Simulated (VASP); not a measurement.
A run of VASP 6.6.1 is set up as follows.

File POSCAR:

```
CsPbCl3
1.0
    5.5609390000      0.0266750000      0.0287860000
    0.0266750000      5.5540430000     -0.0779430000
    0.0287860000     -0.0779430000      5.6324950000
Cs Pb Cl
1 1 3
Direct
    0.0171420000      0.9854180000      0.0047820000
    0.4874670000      0.4848160000      0.5058600000
    0.5002850000      0.5094320000      0.9819690000
    0.9894700000      0.5242610000      0.5115180000
    0.4798770000      0.9949810000      0.5115520000
```

Contents of INCAR.step1:

```
ALGO = Normal
EDIFF = 1E-4
ENCUT = 520
GGA = PE
ISMEAR = -1
LASPH = True
LCHARG = False
LREAL = False
LWAVE = True
NBANDS = 30
NELM = 80
PREC = Accurate
SIGMA = 0.1
```

Contents of INCAR.step2:

```
ALGO = Normal
EDIFF = 1E-6
ENCUT = 520
ISIF = 2
ISMEAR = -1
ISTART = 1
LASPH = True
LCHARG = False
LMIXTAU = True
LREAL = False
LWAVE = False
METAGGA = R2SCAN
NBANDS = 30
NELM = 80
PREC = Accurate
SIGMA = 0.1
```

Contents of KPOINTS:

```
Automatic mesh
0
Gamma
  3 3 3
  0.5 0 0
```

Potentials or basis: VASP PAW PBE potentials, release 64 (Cs_sv, Pb_d, Cl).

The run is started by

```bash
$ cat potpaw_PBE.64/Cs_sv/POTCAR potpaw_PBE.64/Pb_d/POTCAR potpaw_PBE.64/Cl/POTCAR > POTCAR
$ cp INCAR.step1 INCAR
$ mpirun -np 1 vasp_std > vasp.out
$ cp INCAR.step2 INCAR
$ mpirun -np 1 vasp_std > vasp.out
```

What does it give for the band gap on the k mesh?

3.46 eV.

Predict the largest force.

0.422 eV/Å.

Predict the pressure.

1.4 GPa.

Forces on the atoms (eV/Å):
```
Cs  -0.055  0.002  0.005
Pb   0.081  0.214 -0.355
Cl  -0.026 -0.042  0.389
Cl  -0.003  0.000 -0.013
Cl   0.003 -0.174 -0.027
```

Caveat: the PAW data sets were made with another functional, which shifts forces and pressure a little; spin-orbit coupling is left out, which moves the levels of the heavy elements; a shifted mesh leaves out Γ, where band edges can lie. A k mesh can miss the band edges.

Timing: the r2SCAN single point behind this (5 atoms in its input) took 4 min of wall time on one MPI rank of Intel Xeon 8481C. The host was shared with other jobs, which can slow a run.
